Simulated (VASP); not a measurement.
# MgI2 (P-3m1) in VASP: notebook

Runs on MgI2. Level: HSE06. Tasks: single point.

Everything below comes from runs of VASP 6.6.1. Logs are shortened: lines on timing, memory, paths and dates and some standing lists are left out, and cuts for length are marked.

### Step 1. The cell of the first run

The structure is trigonal, space group P-3m1 (No. 164). Conventional cell: a = 4.157 Å, b = 4.157 Å, c = 6.873 Å, α = 90.00°, β = 90.00°, γ = 120.00°. Within 3.8 Å of Mg (site symmetry -3m) lie 6 I at 2.92 Å. Within 3.8 Å of I (site symmetry 3m) lie 3 Mg at 2.92 Å.

### Step 2. Single point, HSE06

Contents of POSCAR:

```
MgI2
1.0
    4.1572130713      0.0000000000      0.0000000000
   -2.0786065356      3.6002521287      0.0000000000
    0.0000000000      0.0000000000      6.8733252316
Mg I
1 2
Direct
    0.0000000000      0.0000000000      0.0000000000
    0.3333333333      0.6666666667      0.2426220932
    0.6666666667      0.3333333333      0.7573779068
```

Contents of INCAR.step1:

```
  ALGO = Normal
  EDIFF = 1E-5
  ENCUT = 520
  GGA = PE
  ISIF = 2
  ISMEAR = 0
  KPAR = 2
  LASPH = True
  LCHARG = False
  LREAL = False
  LWAVE = True
  NBANDS = 15
  NELM = 100
  PREC = Accurate
  SIGMA = 0.01
```

Contents of INCAR.step2:

```
  ALGO = Normal
  EDIFF = 1E-6
  ENCUT = 520
  GGA = PE
  HFSCREEN = 0.2079
  ISIF = 2
  ISMEAR = 0
  ISTART = 1
  KPAR = 2
  LASPH = True
  LCHARG = False
  LHFCALC = True
  LREAL = False
  LWAVE = False
  NBANDS = 15
  NELM = 100
  PREC = Accurate
  PRECFOCK = Normal
  SIGMA = 0.01
```

Contents of KPOINTS:

```
k-points
0
Gamma
  6 6 4
```

Potentials or basis: VASP PAW PBE potentials, release 64 (Mg, I).

Command:

```sh
> cat potpaw_PBE.64/Mg/POTCAR potpaw_PBE.64/I/POTCAR > POTCAR
> cp INCAR.step1 INCAR
> mpirun -np 2 vasp_std > vasp.out
> cp INCAR.step2 INCAR
> mpirun -np 2 vasp_std > vasp.out
```

OUTCAR:

```text
EDIFF = 1E-6
   ENCUT = 520
   GGA = PE
   HFSCREEN = 0.2079
   ISIF = 2
   ISMEAR = 0
   ISTART = 1
   LASPH = True
   LHFCALC = True
   LREAL = False
   NELM = 100
   PREC = Accurate
   PRECFOCK = Normal

 ion  position               nearest neighbor table
   1  0.000  0.000  0.000-   2 2.92   3 2.92   2 2.92   3 2.92   3 2.92   2 2.92
   2  0.333  0.667  0.243-   1 2.92   1 2.92   1 2.92
   3  0.667  0.333  0.757-   1 2.92   1 2.92   1 2.92

  LATTYP: Found a hexagonal cell.
 ALAT       =     4.1572130713
 C/A-ratio  =     1.6533492784

  Lattice vectors:

 A1 = (   4.1572130713,   0.0000000000,   0.0000000000)
 A2 = (  -2.0786065356,   3.6002521287,   0.0000000000)
 A3 = (   0.0000000000,   0.0000000000,   6.8733252316)

Analysis of symmetry for initial positions (statically):
=====================================================================
 Subroutine PRICEL returns:
 Original cell was already a primitive cell.

 Routine SETGRP: Setting up the symmetry group for a
 hexagonal supercell.

 Subroutine GETGRP returns: Found 12 space group operations
 (whereof 12 operations were pure point group operations)
 out of a pool of 24 trial point group operations.

The static configuration has the point symmetry D_3d.

Analysis of symmetry for dynamics (positions and initial velocities):
=====================================================================
 Subroutine PRICEL returns:
 Original cell was already a primitive cell.

 Routine SETGRP: Setting up the symmetry group for a
 hexagonal supercell.

 Subroutine GETGRP returns: Found 12 space group operations
 (whereof 12 operations were pure point group operations)
 out of a pool of 24 trial point group operations.

The dynamic configuration has the point symmetry D_3d.

 Subroutine INISYM returns: Found 12 space group operations
 (whereof 12 operations are pure point group operations),
 and found     1 'primitive' translations

----------------------------------------------------------------------------------------

                                     Primitive cell

  volume of cell :     102.8732

  direct lattice vectors                    reciprocal lattice vectors
     4.157213071  0.000000000  0.000000000     0.240545765  0.138879162  0.000000000
    -2.078606536  3.600252129  0.000000000     0.000000000  0.277758325  0.000000000
     0.000000000  0.000000000  6.873325232     0.000000000  0.000000000  0.145489987

  length of vectors
     4.157213071  4.157213071  6.873325232     0.277758325  0.277758325  0.145489987

  position of ions in fractional coordinates (direct lattice)
     0.000000000  0.000000000  0.000000000
     0.333333333  0.666666667  0.242622093
     0.666666667  0.333333333  0.757377907

  ion indices of the primitive-cell ions
   primitive index   ion index
                 1           1
                 2           2
                 3           3

----------------------------------------------------------------------------------------

 KPOINTS: k-points

Automatic generation of k-mesh.
 Grid dimensions read from file:
 generate k-points for:    6    6    4

 Generating k-lattice:

  Cartesian coordinates                     Fractional coordinates (reciprocal lattice)
     0.040090961  0.023146527  0.000000000     0.166666667 -0.000000000  0.000000000
     0.000000000  0.046293054  0.000000000     0.000000000  0.166666667  0.000000000
     0.000000000  0.000000000  0.036372497     0.000000000  0.000000000  0.250000000

  Length of vectors
     0.046293054  0.046293054  0.036372497

  Shift w.r.t. Gamma in fractional coordinates (k-lattice)
     0.000000000  0.000000000  0.000000000

 Subroutine IBZKPT returns following result:
 ===========================================

 Found     24 irreducible k-points:

 Following reciprocal coordinates:
            Coordinates               Weight
  0.000000  0.000000  0.000000      1.000000
  0.166667  0.000000  0.000000      6.000000
  0.333333  0.000000  0.000000      6.000000
  0.500000  0.000000  0.000000      3.000000
  0.166667  0.166667  0.000000      6.000000
  0.333333  0.166667  0.000000     12.000000
[... 16 lines left out ...]
  0.333333  0.166667  0.500000     12.000000
  0.333333  0.333333  0.500000      2.000000
   k-points           NKPTS =     24   k-points in BZ     NKDIM =    144   number of bands    NBANDS=     15
   number of dos      NEDOS =    301   number of ions     NIONS =      3
   total plane-waves  NPLWV =  55296
   dimension x,y,z NGX =    32 NGY =   32 NGZ =   54
   dimension x,y,z NGXF=    64 NGYF=   64 NGZF=  108
   ions per type =               1   2
   NGX,Y,Z   is equivalent  to a cutoff of  12.80, 12.80, 13.06 a.u.
   NGXF,Y,Z  is equivalent  to a cutoff of  25.59, 25.59, 26.12 a.u.
 SYSTEM =  unknown system
   PREC   = accura    normal or accurate (medium, high low for compatibility)
   ISTART =      1    job   : 0-new  1-cont  2-samecut
   ICHARG =      0    charge: 1-file 2-atom 10-const
   ISPIN  =      1    spin polarized calculation?
   LNONCOLLINEAR =      F non collinear calculations
   LSORBIT =      F    spin-orbit coupling
   LASPH  =      T    aspherical Exc in radial PAW
   ENCUT  =  520.0 eV  38.22 Ry    6.18 a.u.   7.73  7.73 12.78*2*pi/ulx,y,z
   NELM   =    100;   NELMIN=  2; NELMDL=  0     # of ELM steps
   EDIFF  = 0.1E-05   stopping-criterion for ELM
   LREAL  =      F    real-space projection
   EDIFFG = 0.1E-04   stopping-criterion for IOM
   NSW    =      0    number of steps for IOM
   IBRION =     -1    ionic relax: 0-MD 1-quasi-New 2-CG
   NFREE  =      0    steps in history (QN), initial steepest desc. (CG)
   ISIF   =      2    stress and relaxation
   ISYM   =      3    0-nonsym 1-usesym 2-fastsym
   POTIM  = 0.5000    time-step for ionic-motion
   TEBEG  =    0.0;   TEEND  =   0.0 temperature during run
   PSTRESS=    0.0 pullay stress
   NELECT =      16.0000    total number of electrons
   NUPDOWN=      -1.0000    fix difference up-down
   EMIN   =  10.00;   EMAX   =-10.00  energy-range for DOS
   EFERMI =   0.00;   METHOD = LEGACY
   ISMEAR =     0;   SIGMA  =   0.01  broadening in eV -4-tet -1-fermi 0-gaus
   EFERMI_NEDOS =   21; number of points for ismear=-14 and -15
   IALGO  =     38    algorithm
   IMIX   =      1    mixing-type and parameters
     AMIX     =   0.40;   BMIX     =  1.00
     AMIX_MAG =   1.60;   BMIX_MAG =  1.00
  volume/ion in A,a.u.               =      34.29       231.41
  Fermi-wavevector in a.u.,A,eV,Ry     =   0.880402  1.663718 10.545969  0.775107
  Thomas-Fermi vector in A             =   2.000757
   LORBIT       =      0    0 simple, 1 ext, 2 COOP (PROOUT), +10 PAW based schemes
   GGA     = PE    functional components
   LHFCALC =     T    Hartree Fock is set to
   PRECFOCK=normal    Normal, Fast or Accurate (Low or Medium for compatibility)
   ENCUT4O =  -1.0   cutoff for four orbital integrals eV
   NKREDX  =     1    reduce k-point grid by
   NKREDY  =     1    reduce k-point grid by
   NKREDZ  =     1    reduce k-point grid by
   AEXX    =    0.2500 exact exchange contribution
   HFSCREEN=    0.2079 screening length (either q_TF or 0.3 A-1)
   HFSCREENC=   0.2079 screening length for correlation (either q_TF or 0.3 A-1)
   ENCUTFOCK=  -1.0 apply spherical cutoff to Coloumb kernel
   IVDW    =     0    specifies the selected vdW correction
   LEPSILON=     F    determine dielectric tensor
   LRPA    =     F    only Hartree local field effects (RPA)
 non-spin polarized calculation
 Gauss-broadening in eV      SIGMA  =   0.01
  energy-cutoff  :      520.00
  volume of cell :      102.87
 maximum number of plane-waves:      2814
 NGX is ok and might be reduce to    32

 number of electron      16.0000001 magnetization

 Free energy of the ion-electron system (eV)
  ---------------------------------------------------
  ext. energy  EPLUGINS =         0.00000000
  ---------------------------------------------------
  free energy    TOTEN  =        -9.18933106 eV

  energy without entropy =       -9.18933106  energy(sigma->0) =       -9.18933106

 E-fermi :   1.6895     XC(G=0):  -6.8730

 val. band max:        1.6131868497   @ k =   0.0000   0.0000   0.0000
 cond. band min:       6.0647439167   @ k =   0.5000   0.0000   0.2500
 fundamental gap:      4.4515570671
 Fermi energy:         1.6894808741

 k-point     1 :       0.0000    0.0000    0.0000
  band No.  band energies     occupation
      1     -11.5105      2.00000
      2     -10.7142      2.00000
      3      -2.2020      2.00000
      4       1.1232      2.00000
      5       1.1232      2.00000
      6       1.5324      2.00000
      7       1.5324      2.00000
      8       1.6132      2.00000
      9       6.2795      0.00000
     10       7.3337      0.00000
     11       9.3801      0.00000
     12       9.3801      0.00000
     13      10.1490      0.00000
     14      10.8491      0.00000
     15      10.8491      0.00000

 k-point     2 :       0.1667    0.0000    0.0000
  band No.  band energies     occupation
      1     -11.3532      2.00000
      2     -10.6343      2.00000
      3      -1.9875      2.00000
      4       0.0795      2.00000
      5       0.6461      2.00000
      6       0.7904      2.00000
      7       1.4736      2.00000
      8       1.5056      2.00000
      9       7.1781      0.00000
     10       7.9935      0.00000
     11       8.8387      0.00000
     12       9.7731      0.00000
     13       9.8663      0.00000
     14      10.6896      0.00000
     15      11.2563      0.00000
[... 365 lines left out ...]
      3      -2.0766      2.00000
      4      -1.5807      2.00000
      5      -0.4672      2.00000
      6      -0.0430      2.00000
      7       0.8537      2.00000
      8       0.9886      2.00000
      9       6.8744      0.00000
     10       8.1705      0.00000
     11       8.8719      0.00000
     12       9.5519      0.00000
     13       9.8016      0.00000
     14      10.9637      0.00000
     15      11.9635      0.00000

 k-point    24 :       0.3333    0.3333    0.5000
  band No.  band energies     occupation
      1     -10.5189      2.00000
      2     -10.5189      2.00000
      3      -1.7805      2.00000
      4      -1.3692      2.00000
      5      -1.3692      2.00000
      6      -0.7628      2.00000
      7       1.0214      2.00000
      8       1.0214      2.00000
      9       7.4456      0.00000
     10       8.3745      0.00000
     11       8.3745      0.00000
     12       9.9890      0.00000
     13      11.0569      0.00000
     14      11.3082      0.00000
     15      11.5290      0.00000

------------------------ aborting loop because EDIFF is reached ----------------------------------------

  FORCE on cell =-STRESS in cart. coord.  units (eV):
  Direction    XX          YY          ZZ          XY          YZ          ZX
  --------------------------------------------------------------------------------------
  -------------------------------------------------------------------------------------
  Total        0.1499681      0.1499681      0.2708279      0.0000000      0.0000000      0.0000000
  in kB        2.3356485      2.3356485      4.2179552      0.0000000      0.0000000      0.0000000
  external PRESSURE =       2.9630841 kB  Pullay stress =       0.0000000 kB

 VOLUME and BASIS-vectors are now :
 -----------------------------------------------------------------------------
  energy-cutoff  :      520.00
  volume of cell :      102.87
      direct lattice vectors                 reciprocal lattice vectors
     4.157213071  0.000000000  0.000000000     0.240545765  0.138879162  0.000000000
    -2.078606536  3.600252129  0.000000000     0.000000000  0.277758325  0.000000000
     0.000000000  0.000000000  6.873325232     0.000000000  0.000000000  0.145489987

 POSITION                                       TOTAL-FORCE (eV/Angst)
 -----------------------------------------------------------------------------------
      0.00000      0.00000      0.00000        -0.000000      0.000000     -0.000000
     -0.00000      2.40017      1.66762        -0.000000      0.000000     -0.127693
      2.07861      1.20008      5.20570         0.000000     -0.000000      0.127693
 -----------------------------------------------------------------------------------
    total drift:                                0.000001      0.000000     -0.000064

  FREE ENERGIE OF THE ION-ELECTRON SYSTEM (eV)
  ---------------------------------------------------
  free  energy   TOTEN  =        -9.1893310561 eV

  energy  without entropy=       -9.1893310561  energy(sigma->0) =       -9.18933106
```

Wall time 17 min (2 MPI ranks of AMD EPYC 9R45 (Zen 5), shared host); peak memory 0.35 GiB.

What came out:

```
Free energy            : -9.1893 eV
Pressure               : 0.3 GPa
Largest force          : 0.128 eV/Å
Band gap on the k mesh : 4.45 eV (least direct gap 4.67 eV)
```

Forces in eV/Å, atoms in the order of the input:
```
Mg   0.000  0.000  0.000
I    0.000  0.000 -0.128
I    0.000  0.000  0.128
```

Stress tensor (GPa, compression positive):
```
0.23 0.00 0.00
0.00 0.23 0.00
0.00 0.00 0.42
```

Caveat: the PAW data sets were made with another functional, which shifts forces and pressure a little; spin-orbit coupling is left out, which moves the levels of the heavy elements; this functional lacks dispersion, which binds layers or chains, so the pressure and a relaxed spacing across them are unreliable. A k mesh can miss the band edges.

### Step 3. Single point, HSE06 (epitaxial xy strain +4.0%)

Contents of POSCAR:

```
MgI2
1.0
    4.3235015941      0.0000000000      0.0000000000
   -2.1617507971      3.7442622138      0.0000000000
    0.0000000000      0.0000000000      6.7062538803
Mg I
1 2
Direct
    0.0000000000      0.0000000000      0.0000000000
    0.3333333333      0.6666666667      0.2401065514
    0.6666666667      0.3333333333      0.7598934486
```

Contents of INCAR.step1:

```
PREC = Accurate
ENCUT = 520
EDIFF = 1E-5
ISMEAR = 0
SIGMA = 0.01
LREAL = False
LASPH = True
NELM = 80
ALGO = Normal
ISIF = 2
LWAVE = True
NBANDS = 15
GGA = PE
KPAR = 2
```

Contents of INCAR.step2:

```
PREC = Accurate
ENCUT = 520
EDIFF = 1E-6
ISMEAR = 0
SIGMA = 0.01
LREAL = False
LASPH = True
NELM = 80
ALGO = Normal
ISIF = 2
LWAVE = False
LCHARG = True
GGA = PE
LHFCALC = True
HFSCREEN = 0.2079
PRECFOCK = Normal
LVHAR = True
NBANDS = 15
ISTART = 1
KPAR = 2
```

Contents of KPOINTS:

```
regular mesh
0
Gamma
  6 6 4
```

Potentials or basis: VASP PAW PBE potentials, release 64 (Mg, I).

Command:

```sh
> cat potpaw_PBE.64/Mg/POTCAR potpaw_PBE.64/I/POTCAR > POTCAR
> cp INCAR.step1 INCAR
> mpirun -np 2 vasp_std > vasp.out
> cp INCAR.step2 INCAR
> mpirun -np 2 vasp_std > vasp.out
```

OUTCAR:

```text
PREC = Accurate
   ENCUT = 520
   EDIFF = 1E-6
   ISMEAR = 0
   LREAL = False
   LASPH = True
   NELM = 80
   ISIF = 2
   GGA = PE
   LHFCALC = True
   HFSCREEN = 0.2079
   PRECFOCK = Normal
   ISTART = 1

 ion  position               nearest neighbor table
   1  0.000  0.000  0.000-   2 2.97   3 2.97   3 2.97   2 2.97   3 2.97   2 2.97
   2  0.333  0.667  0.240-   1 2.97   1 2.97   1 2.97
   3  0.667  0.333  0.760-   1 2.97   1 2.97   1 2.97

  LATTYP: Found a hexagonal cell.
 ALAT       =     4.3235015941
 C/A-ratio  =     1.5511163196

  Lattice vectors:

 A1 = (   4.3235015941,   0.0000000000,   0.0000000000)
 A2 = (  -2.1617507971,   3.7442622138,   0.0000000000)
 A3 = (   0.0000000000,   0.0000000000,   6.7062538803)

Analysis of symmetry for initial positions (statically):
=====================================================================
 Subroutine PRICEL returns:
 Original cell was already a primitive cell.

 Routine SETGRP: Setting up the symmetry group for a
 hexagonal supercell.

 Subroutine GETGRP returns: Found 12 space group operations
[... 187 lines left out ...]
      5       0.4527      2.00000
      6       0.8982      2.00000
      7       0.8982      2.00000
      8       1.3896      2.00000
      9       5.4429      0.00000
     10       6.6043      0.00000
     11       8.5820      0.00000
     12       8.5820      0.00000
     13      10.0875      0.00000
     14      10.2235      0.00000
[... 401 lines left out ...]
      2     -10.9145      2.00000
      3      -2.0963      2.00000
      4      -1.6731      2.00000
      5      -1.6731      2.00000
      6      -0.9624      2.00000
      7       0.7757      2.00000
      8       0.7757      2.00000
      9       6.9286      0.00000
     10       8.1934      0.00000
     11       8.1934      0.00000
     12       9.8268      0.00000
     13      10.0349      0.00000
     14      10.5446      0.00000
     15      10.7029      0.00000

------------------------ aborting loop because EDIFF is reached ----------------------------------------

  FORCE on cell =-STRESS in cart. coord.  units (eV):
  Direction    XX          YY          ZZ          XY          YZ          ZX
  --------------------------------------------------------------------------------------
  -------------------------------------------------------------------------------------
  Total       -1.1932405     -1.1932405      0.2622439      0.0000000      0.0000000      0.0000000
  in kB      -17.6098923    -17.6098923      3.8702058      0.0000000      0.0000000      0.0000000
  external PRESSURE =     -10.4498596 kB  Pullay stress =       0.0000000 kB

 VOLUME and BASIS-vectors are now :
 -----------------------------------------------------------------------------
  energy-cutoff  :      520.00
  volume of cell :      108.56
      direct lattice vectors                 reciprocal lattice vectors
     4.323501594  0.000000000  0.000000000     0.231294005  0.133537656  0.000000000
    -2.161750797  3.744262214  0.000000000     0.000000000  0.267075312  0.000000000
     0.000000000  0.000000000  6.706253880     0.000000000  0.000000000  0.149114546

 POSITION                                       TOTAL-FORCE (eV/Angst)
 -----------------------------------------------------------------------------------
      0.00000      0.00000      0.00000        -0.000000      0.000000      0.000000
     -0.00000      2.49617      1.61022         0.000000      0.000000     -0.128222
      2.16175      1.24809      5.09604        -0.000000      0.000000      0.128222
 -----------------------------------------------------------------------------------
    total drift:                                0.000000     -0.000000      0.000000

  FREE ENERGIE OF THE ION-ELECTRON SYSTEM (eV)
  ---------------------------------------------------
  free  energy   TOTEN  =        -9.1448009434 eV

  energy  without entropy=       -9.1448009434  energy(sigma->0) =       -9.14480094
```

OSZICAR.step1:

```text
N       E                     dE             d eps       ncg     rms          rms(c)
DAV:   1     0.731376653659E+02    0.73138E+02   -0.56887E+03   720   0.832E+02
DAV:   2    -0.205629066981E+01   -0.75194E+02   -0.69747E+02   986   0.127E+02
DAV:   3    -0.775691830966E+01   -0.57006E+01   -0.56778E+01   958   0.407E+01
DAV:   4    -0.786657126673E+01   -0.10965E+00   -0.10964E+00   992   0.669E+00
DAV:   5    -0.786804457701E+01   -0.14733E-02   -0.14733E-02   952   0.723E-01    0.366E+00
DAV:   6    -0.771010571346E+01    0.15794E+00   -0.13117E-01   811   0.185E+00    0.253E+00
DAV:   7    -0.767829178215E+01    0.31814E-01   -0.12750E-01   839   0.177E+00    0.819E-01
DAV:   8    -0.767700209130E+01    0.12897E-02   -0.82733E-03   832   0.517E-01    0.249E-01
DAV:   9    -0.767715620459E+01   -0.15411E-03   -0.10564E-03   972   0.198E-01    0.789E-02
DAV:  10    -0.767714260942E+01    0.13595E-04   -0.36585E-05   867   0.396E-02    0.364E-02
DAV:  11    -0.767715028816E+01   -0.76787E-05   -0.13228E-05   721   0.244E-02
   1 F= -.76771503E+01 E0= -.76771503E+01  d E =-.200326E-52
```

It took 28 min on 2 MPI ranks of AMD EPYC 9R45 (Zen 5), shared host; peak memory 0.36 GiB.

What came out:

```
Free energy            : -9.1448 eV
Pressure               : -1.0 GPa
Largest force          : 0.128 eV/Å
Band gap on the k mesh : 4.05 eV
```

Forces on the atoms (eV/Å):
```
Mg   0.000  0.000  0.000
I    0.000  0.000 -0.128
I    0.000  0.000  0.128
```

Caveat: the cell differs from its parent crystal (epitaxial xy strain +4.0%); the PAW data sets were made with another functional, which shifts forces and pressure a little; spin-orbit coupling is left out, which moves the levels of the heavy elements; this functional lacks dispersion, which binds layers or chains, so the pressure and a relaxed spacing across them are unreliable.
